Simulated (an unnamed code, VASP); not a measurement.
**Ta2N in VASP and in the unnamed code**

```
Ta N
1.0
     3.30723    0.00000    0.00000
    -1.65361    2.86414    0.00000
     0.00000    0.00000    4.88172
Ta N
2 1
Cartesian
  1.6536 0.9547 3.6751
  0.0000 1.9094 1.2066
  0.0000 0.0000 0.0000
```

Alike in both runs: task single point; functional PBE; k mesh 15 × 15 × 10; occupations gaussian, width 0.1 eV; no spin polarisation.

```csv
,VASP,unnamed code
version,VASP 6.6.1,unnamed code
potentials or method,"VASP PAW PBE potentials, release 64 (Ta_pv, N)","scalar-relativistic, plane waves, PAW"
plane-wave cutoff (eV),520,420
valence electrons in the cell,27,31
```

```csv
,VASP,unnamed code,unnamed code less VASP
gap on the k mesh at the Fermi level (eV),none,none,-
pressure (GPa),-25.5,-25.7,-0.22
"traceless stress, the component that is largest in VASP (GPa)",5.42,5.49,+0.065
rms of the force components (eV/Å),0.139,0.153,+0.0141
```

Atom by atom the forces differ by 0.014 eV/Å (rms over components). A gap of «none» marks a metal or a gap that the smearing closes. The functional is the same, so the differences come from potentials, cutoffs and numerics. VASP's potentials hold 27 valence electrons a cell and the unnamed code's 31, so a difference there can come from the potentials and not from the codes.

Neither program's run includes spin-orbit coupling.

How long it took:

- unnamed code: 21 s of wall time on 1 thread (processor not recorded), started by `dft run input.yaml --threads 1 --pin off --max-ram 1331MiB --backend cpu --events-out ev --progress --plain --runs-dir out`.

Each time is that of a single run on a shared host, so it is rough. A run may also have computed things that aren't shown. The unnamed code was a development build.
